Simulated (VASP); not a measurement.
# Si8W3 (a cell with a defect) in VASP: further runs

Si8W3 (a cell with a defect) is run at these levels: PBE; tasks: single point.

Everything below comes from runs of VASP 6.6.1. Logs are shortened: lines on timing, memory, paths and dates and some standing lists are left out, and cuts for length are marked.

## (1) The cell of the first run

The cell holds a defect, 11 atoms: a = 4.567 Å, b = 4.567 Å, c = 7.868 Å, α = 90.00°, β = 90.00°, γ = 90.00°.

## (2) Single point, PBE

File INCAR:

```
PREC = Accurate
ENCUT = 520
EDIFF = 1E-6
ISMEAR = 1
SIGMA = 0.1
LREAL = F
LASPH = T
NELM = 60
ALGO = Normal
ISIF = 2
LWAVE = F
LCHARG = F
GGA = PE
NBANDS = 48
```

File KPOINTS:

```
regular mesh
0
Gamma
  4 4 3
```

File POSCAR:

```
Si8W3
1.0
    3.2292007300      3.2292007300      0.0000000000
   -3.2292007300      3.2292007300      0.0000000000
    0.0000000000      0.0000000000      7.8679106400
Si W
8 3
Direct
   -0.0006519998      0.0332074053      0.3417221976
    0.0037623279      0.4955000358      0.8337311470
    0.4991756587      0.0004746232      0.8303902795
    0.4702493099      0.5003748647      0.3415489052
    0.0004541390     -0.0329772846      0.6583695149
   -0.0039815582      0.5042031512      0.1662406222
    0.5006533486     -0.0011255137      0.1697371633
    0.5295308973      0.4990992411      0.6585486150
   -0.0000717511     -0.0002259086      0.0000336464
   -0.5000908080     -0.0002636194      0.5000593906
    0.4999010091      0.4997090694      0.0000343566
```

Potentials or basis: VASP PAW PBE potentials, release 64 (Si, W_sv).

Started as:

```
> cat potpaw_PBE.64/Si/POTCAR potpaw_PBE.64/W_sv/POTCAR > POTCAR
> mpirun -np 1 vasp_std > vasp.out
```

OUTCAR:

```text
PREC = Accurate
   ENCUT = 520
   EDIFF = 1E-6
   ISMEAR = 1
   LREAL = F
   LASPH = T
   NELM = 60
   ISIF = 2
   GGA = PE

 ion  position               nearest neighbor table
   1  0.999  0.033  0.342-   5 2.51   6 2.56  10 2.60  10 2.61   7 2.65   7 2.66   9 2.69   6 2.78
                             4 3.03
   2  0.004  0.496  0.834-   5 2.56   8 2.57   9 2.61  11 2.62   6 2.62  11 2.65   9 2.65   8 2.77
                             5 2.78
   3  0.499  0.000  0.830-  10 2.60  11 2.64   9 2.64   9 2.65  11 2.65   8 2.65   5 2.65   8 2.66
                             5 2.66   7 2.67
   4  0.470  0.500  0.342-   8 2.51   6 2.57  10 2.60  10 2.61   7 2.65   7 2.66  11 2.69   6 2.77
                             1 3.03
   5  0.000  0.967  0.658-   1 2.51   2 2.56  10 2.60  10 2.61   3 2.65   3 2.66   9 2.69   2 2.78
                             8 3.03
   6  0.996  0.504  0.166-   1 2.56   4 2.57   9 2.61  11 2.62   2 2.62  11 2.65   9 2.65   4 2.77
                             1 2.78
   7  0.501  0.999  0.170-  10 2.60  11 2.64   9 2.64   9 2.65  11 2.65   4 2.65   1 2.65   4 2.66
                             1 2.66   3 2.67
   8  0.530  0.499  0.659-   4 2.51   2 2.57  10 2.60  10 2.61   3 2.65   3 2.66  11 2.69   2 2.77
                             5 3.03
   9  1.000  1.000  0.000-   6 2.61   2 2.61   3 2.64   7 2.64   3 2.65   7 2.65   2 2.65   6 2.65
                             5 2.69   1 2.69  11 3.23  11 3.23  11 3.23  11 3.23
  10  0.500  1.000  0.500-   7 2.60   3 2.60   8 2.60   4 2.60   5 2.60   1 2.60   5 2.61   8 2.61
                             4 2.61   1 2.61
  11  0.500  0.500  0.000-   6 2.62   2 2.62   7 2.64   3 2.64   6 2.65   2 2.65   3 2.65   7 2.65
                             8 2.69   4 2.69   9 3.23   9 3.23   9 3.23   9 3.23

  LATTYP: Found a simple tetragonal cell.
 ALAT       =     4.5667794680
 C/A-ratio  =     1.7228575838

  Lattice vectors:

 A1 = (   3.2292007300,   3.2292007300,   0.0000000000)
 A2 = (  -3.2292007300,   3.2292007300,   0.0000000000)
 A3 = (   0.0000000000,   0.0000000000,   7.8679106400)

Analysis of symmetry for initial positions (statically):
=====================================================================
 Subroutine PRICEL returns:
 Original cell was already a primitive cell.

 Routine SETGRP: Setting up the symmetry group for a
 simple tetragonal supercell.

 Subroutine GETGRP returns: Found  1 space group operations
 (whereof  1 operations were pure point group operations)
 out of a pool of 16 trial point group operations.

The static configuration has the point symmetry C_1 .

[... 142 lines left out ...]
   NUPDOWN=      -1.0000    fix difference up-down
   EMIN   =  10.00;   EMAX   =-10.00  energy-range for DOS
   EFERMI =   0.00;   METHOD = LEGACY
   ISMEAR =     1;   SIGMA  =   0.10  broadening in eV -4-tet -1-fermi 0-gaus
   EFERMI_NEDOS =   21; number of points for ismear=-14 and -15
   IALGO  =     38    algorithm
   IMIX   =      4    mixing-type and parameters
     AMIX     =   0.40;   BMIX     =  1.00
     AMIX_MAG =   1.60;   BMIX_MAG =  1.00
  volume/ion in A,a.u.               =      14.92       100.67
  Fermi-wavevector in a.u.,A,eV,Ry     =   1.255429  2.372417 21.444177  1.576103
  Thomas-Fermi vector in A             =   2.389186
   LORBIT       =      0    0 simple, 1 ext, 2 COOP (PROOUT), +10 PAW based schemes
   GGA     = PE    functional components
   LHFCALC =     F    Hartree Fock is set to
   AEXX    =    0.0000 exact exchange contribution
   IVDW    =     0    specifies the selected vdW correction
   LEPSILON=     F    determine dielectric tensor
   LRPA    =     F    only Hartree local field effects (RPA)
 non-spin polarized calculation
 Methfessel and Paxton  Order N= 1 SIGMA  =   0.10
  energy-cutoff  :      520.00
  volume of cell :      164.09
 maximum number of plane-waves:      4451
 NGX is ok and might be reduce to    36

 number of electron      73.9999994 magnetization

 Free energy of the ion-electron system (eV)
  ---------------------------------------------------
  ext. energy  EPLUGINS =         0.00000000
  ---------------------------------------------------
  free energy    TOTEN  =       -83.28851598 eV

  energy without entropy =      -83.29034931  energy(sigma->0) =      -83.28912709

 E-fermi :  10.0223     XC(G=0): -11.7671

 val. band max:        9.9971606540   @ k =   0.5000   0.0000   0.3333
 cond. band min:      10.1425261965   @ k =   0.5000   0.5000   0.3333
 fundamental gap:      0.1453655424
 Fermi energy:        10.0222598337

 k-point     1 :       0.0000    0.0000    0.0000
  band No.  band energies     occupation
      1     -63.7262      2.00000
      2     -63.7120      2.00000
      3     -63.2439      2.00000
      4     -28.1041      2.00000
      5     -28.1023      2.00000
      6     -27.9702      2.00000
[... 1213 lines left out ...]
     47      14.0358      0.00000
     48      14.2891      0.00000

 [... further k-points ...]

------------------------ aborting loop because EDIFF is reached ----------------------------------------

  FORCE on cell =-STRESS in cart. coord.  units (eV):
  Direction    XX          YY          ZZ          XY          YZ          ZX
  --------------------------------------------------------------------------------------
  -------------------------------------------------------------------------------------
  Total       -2.9752599     -3.2728642     -3.3159126     -0.0139179     -0.0085163     -0.0965945
  in kB      -29.0506597    -31.9564898    -32.3768175     -0.1358950     -0.0831537     -0.9431554
  external PRESSURE =     -31.1279890 kB  Pullay stress =       0.0000000 kB

 VOLUME and BASIS-vectors are now :
 -----------------------------------------------------------------------------
  energy-cutoff  :      520.00
  volume of cell :      164.09
      direct lattice vectors                 reciprocal lattice vectors
     3.229200730  3.229200730  0.000000000     0.154837076  0.154837076  0.000000000
    -3.229200730  3.229200730  0.000000000    -0.154837076  0.154837076  0.000000000
     0.000000000  0.000000000  7.867910640     0.000000000  0.000000000  0.127098546

 POSITION                                       TOTAL-FORCE (eV/Angst)
 -----------------------------------------------------------------------------------
      3.11986      3.33433      2.68864         0.000238     -0.001017     -0.005418
     -1.58792      1.61222      6.55972         0.006989     -0.000998      0.001612
      1.61041      1.61347      6.53344        -0.002558      0.001299      0.003590
     -0.09728      3.13434      2.68728        -0.003850     -0.001335     -0.005983
     -3.12124      3.12418      5.17999         0.002646     -0.000744      0.005933
      1.58817      4.84452      1.30797        -0.002160     -0.000917      0.001049
     -1.60886      4.84228      1.33548         0.001139      0.000076     -0.005426
      0.09827      3.32165      5.18140         0.002087      0.002411      0.005996
      0.00050      6.45744      0.00026        -0.001316     -0.000888      0.000451
     -1.61404      4.84266      3.93442        -0.001421      0.000515     -0.002606
      0.00062      3.22794      0.00027        -0.001794      0.001598      0.000802
 -----------------------------------------------------------------------------------
    total drift:                                0.000002     -0.000007      0.000002

  FREE ENERGIE OF THE ION-ELECTRON SYSTEM (eV)
  ---------------------------------------------------
  free  energy   TOTEN  =       -83.2885159835 eV

  energy  without entropy=      -83.2903493140  energy(sigma->0) =      -83.28912709
```

It took 2.8 min on 1 thread of AMD EPYC 7R13 (Zen 3), shared host; peak memory 0.32 GiB.

Results:

| Property | Result |
| --- | --- |
| Free energy | -83.2885 eV |
| Pressure | -3.1 GPa |
| Largest force | 0.007 eV/Å |
| Band gap on the k mesh | zero (bands 37 and 38 overlap by 0.41 eV) |

Forces in eV/Å, atoms in the order of the input:
```
Si   0.000 -0.001 -0.005
Si   0.007 -0.001  0.002
Si  -0.003  0.001  0.004
Si  -0.004 -0.001 -0.006
Si   0.003 -0.001  0.006
Si  -0.002 -0.001  0.001
Si   0.001  0.000 -0.005
Si   0.002  0.002  0.006
W   -0.001 -0.001  0.000
W   -0.001  0.001 -0.003
W   -0.002  0.002  0.001
```

Stress tensor (GPa, compression positive):
```
-2.91 -0.01 -0.09
-0.01 -3.20 -0.01
-0.09 -0.01 -3.24
```

Levels at points of the mesh, in eV from the Fermi level:
| k point | band 33 | band 34 | band 35 | band 36 | band 37 | band 38 | band 39 | band 40 | band 41 | band 42 |
| --- | --- | --- | --- | --- | --- | --- | --- | --- | --- | --- |
| (0.00, 0.00, 0.00) | -1.17 | -1.16 | -0.74 | -0.62 | -0.19 | -0.18 | 0.97 | 2.11 | 2.19 | 3.01 |
| (0.50, 0.00, 0.00) | -1.60 | -1.50 | -1.31 | -1.19 | -0.38 | 1.08 | 1.13 | 1.40 | 2.32 | 2.46 |
| (0.00, 0.50, 0.00) | -1.59 | -1.50 | -1.31 | -1.20 | -0.38 | 1.07 | 1.13 | 1.39 | 2.32 | 2.46 |
| (0.50, 0.50, 0.00) | -1.65 | -1.58 | -0.74 | -0.29 | -0.29 | 2.34 | 2.42 | 2.54 | 2.56 | 2.84 |

Caveat: spin-orbit coupling is left out, which moves the levels of the heavy elements.

## (3) Single point, PBE

File INCAR:

```
SYSTEM = Si8W3
ALGO = Normal ; EDIFF = 1E-6
ENCUT = 520 ; GGA = PE
ISIF = 2 ; ISMEAR = 1
LASPH = .TRUE. ; LCHARG = .TRUE.
LELF = .TRUE. ; LREAL = .FALSE.
LVHAR = .TRUE. ; LWAVE = .FALSE.
NBANDS = 48 ; NELM = 60
PREC = Accurate ; SIGMA = 0.1
```

File KPOINTS:

```
k-points
0
G
  4 4 3
  0 0 0
```

File POSCAR:

```
Si8W3
1.0
    3.2292007300      3.2292007300      0.0000000000
   -3.2292007300      3.2292007300      0.0000000000
    0.0000000000      0.0000000000      7.8679106400
Si W
8 3
Direct
   -0.0015191066      0.0336865092      0.3411431729
    0.0028951437      0.4959790778      0.8331521925
    0.4983084467      0.0009537964      0.8298112801
    0.4693820938      0.5008539683      0.3409699376
   -0.0004131053     -0.0324981346      0.6577905160
   -0.0048487230      0.5046823150      0.1656616425
    0.4997860570     -0.0006464448      0.1691581235
    0.5286637911      0.4995782656      0.6579695979
   -0.0009390869      0.0002531586     -0.0005453799
   -0.5009580188      0.0002155332      0.4994803805
    0.4990337036      0.5001881689     -0.0005446173
```

Potentials or basis: VASP PAW PBE potentials, release 64 (Si, W_sv).

Started as:

```
> cat potpaw_PBE.64/Si/POTCAR potpaw_PBE.64/W_sv/POTCAR > POTCAR
> mpirun -np 1 vasp_std > vasp.out
```

OUTCAR:

```text
SYSTEM = Si8W3
   EDIFF = 1E-6
   ENCUT = 520
   GGA = PE
   ISIF = 2
   ISMEAR = 1
   LASPH = .TRUE.
   LREAL = .FALSE.
   NELM = 60
   PREC = Accurate

 ion  position               nearest neighbor table
   1  0.998  0.034  0.341-   5 2.51   6 2.56  10 2.60  10 2.61   7 2.65   7 2.66   9 2.69   6 2.78
                             4 3.03
   2  0.003  0.496  0.833-   5 2.56   8 2.57   9 2.61  11 2.62   6 2.62  11 2.65   9 2.65   8 2.77
                             5 2.78
   3  0.498  0.001  0.830-  10 2.60  11 2.64   9 2.64   9 2.65  11 2.65   8 2.65   5 2.65   8 2.66
                             5 2.66   7 2.67
   4  0.469  0.501  0.341-   8 2.51   6 2.57  10 2.60  10 2.61   7 2.65   7 2.66  11 2.69   6 2.77
                             1 3.03
   5  1.000  0.968  0.658-   1 2.51   2 2.56  10 2.60  10 2.61   3 2.65   3 2.66   9 2.69   2 2.78
                             8 3.03
   6  0.995  0.505  0.166-   1 2.56   4 2.57   9 2.61  11 2.62   2 2.62  11 2.65   9 2.65   4 2.77
                             1 2.78
   7  0.500  0.999  0.169-  10 2.60  11 2.64   9 2.64   9 2.65  11 2.65   4 2.65   1 2.65   4 2.66
                             1 2.66   3 2.67
[... 1440 lines left out ...]
     47      14.0358      0.00000
     48      14.2891      0.00000

 [... further k-points ...]

------------------------ aborting loop because EDIFF is reached ----------------------------------------

  FORCE on cell =-STRESS in cart. coord.  units (eV):
  Direction    XX          YY          ZZ          XY          YZ          ZX
  --------------------------------------------------------------------------------------
  -------------------------------------------------------------------------------------
  Total       -2.9754117     -3.2730270     -3.3160881     -0.0139707     -0.0085065     -0.0965813
  in kB      -29.0521416    -31.9580790    -32.3785316     -0.1364105     -0.0830579     -0.9430267
  external PRESSURE =     -31.1295841 kB  Pullay stress =       0.0000000 kB

 VOLUME and BASIS-vectors are now :
 -----------------------------------------------------------------------------
  energy-cutoff  :      520.00
  volume of cell :      164.09
      direct lattice vectors                 reciprocal lattice vectors
     3.229200730  3.229200730  0.000000000     0.154837076  0.154837076  0.000000000
    -3.229200730  3.229200730  0.000000000    -0.154837076  0.154837076  0.000000000
     0.000000000  0.000000000  7.867910640     0.000000000  0.000000000  0.127098546

 POSITION                                       TOTAL-FORCE (eV/Angst)
 -----------------------------------------------------------------------------------
      3.11551      3.33308      2.68408         0.000238     -0.001014     -0.005414
     -1.59227      1.61097      6.55517         0.006989     -0.000997      0.001605
      1.60606      1.61222      6.52888        -0.002555      0.001294      0.003598
     -0.10163      3.13309      2.68272        -0.003840     -0.001334     -0.005985
      0.10361      6.35212      5.17544         0.002656     -0.000739      0.005937
      1.58382      4.84326      1.30341        -0.002163     -0.000922      0.001055
     -1.61320      4.84102      1.33092         0.001144      0.000080     -0.005413
      0.09392      3.32040      5.17685         0.002093      0.002416      0.006012
      3.22535      3.22699      7.86362        -0.001327     -0.000886      0.000439
      1.61081      1.61220      3.92987        -0.001432      0.000507     -0.002615
     -0.00373      3.22669      7.86363        -0.001803      0.001594      0.000783
 -----------------------------------------------------------------------------------
    total drift:                               -0.000044     -0.000014     -0.000096

  FREE ENERGIE OF THE ION-ELECTRON SYSTEM (eV)
  ---------------------------------------------------
  free  energy   TOTEN  =       -83.2885163101 eV

  energy  without entropy=      -83.2903496707  energy(sigma->0) =      -83.28912743
```

OSZICAR:

```text
N       E                     dE             d eps       ncg     rms          rms(c)
DAV:   1     0.620089549564E+03    0.62009E+03   -0.36916E+04  2688   0.151E+03
DAV:   2    -0.471469887490E+02   -0.66724E+03   -0.64405E+03  2784   0.410E+02
DAV:   3    -0.850940291073E+02   -0.37947E+02   -0.36825E+02  3120   0.887E+01
DAV:   4    -0.860306941373E+02   -0.93667E+00   -0.93022E+00  3120   0.135E+01
DAV:   5    -0.860466339550E+02   -0.15940E-01   -0.15927E-01  3048   0.198E+00    0.410E+01
DAV:   6    -0.838179387280E+02    0.22287E+01   -0.12027E+01  3056   0.158E+01    0.140E+01
DAV:   7    -0.834551864059E+02    0.36275E+00   -0.27629E+00  3008   0.645E+00    0.775E+00
DAV:   8    -0.833019623484E+02    0.15322E+00   -0.64886E-01  3136   0.415E+00    0.188E+00
DAV:   9    -0.832893389327E+02    0.12623E-01   -0.12591E-01  3224   0.154E+00    0.545E-01
DAV:  10    -0.832885556924E+02    0.78324E-03   -0.97593E-03  3128   0.437E-01    0.403E-01
DAV:  11    -0.832887010540E+02   -0.14536E-03   -0.36644E-03  3104   0.298E-01    0.272E-01
DAV:  12    -0.832885362962E+02    0.16476E-03   -0.65701E-04  3032   0.124E-01    0.947E-02
DAV:  13    -0.832885133840E+02    0.22912E-04   -0.19575E-04  3160   0.680E-02    0.326E-02
DAV:  14    -0.832885164263E+02   -0.30422E-05   -0.17517E-05  3128   0.275E-02    0.630E-03
DAV:  15    -0.832885163101E+02    0.11623E-06   -0.21694E-06  2240   0.123E-02
   1 F= -.83288516E+02 E0= -.83289127E+02  d E =0.183336E-02
```

It took 3 min on 1 thread of Intel Xeon Platinum 8488C (Sapphire Rapids), shared host; peak memory 0.35 GiB.

Results:

- Free energy: -83.2885 eV
- Pressure: -3.1 GPa
- Largest force: 0.007 eV/Å
- Band gap on the k mesh: zero (bands 37 and 38 overlap by 0.41 eV)

Forces in eV/Å, atoms in the order of the input:
```
Si   0.000 -0.001 -0.005
Si   0.007 -0.001  0.002
Si  -0.003  0.001  0.004
Si  -0.004 -0.001 -0.006
Si   0.003 -0.001  0.006
Si  -0.002 -0.001  0.001
Si   0.001  0.000 -0.005
Si   0.002  0.002  0.006
W   -0.001 -0.001  0.000
W   -0.001  0.001 -0.003
W   -0.002  0.002  0.001
```

Stress tensor (GPa, compression positive):
```
-2.91 -0.01 -0.09
-0.01 -3.20 -0.01
-0.09 -0.01 -3.24
```

Levels at points of the mesh, in eV from the Fermi level:
| k point | band 34 | band 35 | band 36 | band 37 | band 38 | band 39 | band 40 | band 41 |
| --- | --- | --- | --- | --- | --- | --- | --- | --- |
| (0.00, 0.00, 0.00) | -1.16 | -0.74 | -0.62 | -0.19 | -0.18 | 0.97 | 2.11 | 2.19 |
| (0.50, 0.00, 0.00) | -1.50 | -1.31 | -1.19 | -0.38 | 1.08 | 1.13 | 1.40 | 2.32 |
| (0.00, 0.50, 0.00) | -1.50 | -1.31 | -1.20 | -0.38 | 1.07 | 1.13 | 1.39 | 2.32 |
| (0.50, 0.50, 0.00) | -1.58 | -0.74 | -0.29 | -0.29 | 2.34 | 2.42 | 2.54 | 2.56 |

Caveat: spin-orbit coupling is left out, which moves the levels of the heavy elements.

The gap in the log of VASP goes by the Fermi energy; the results here count the filled bands.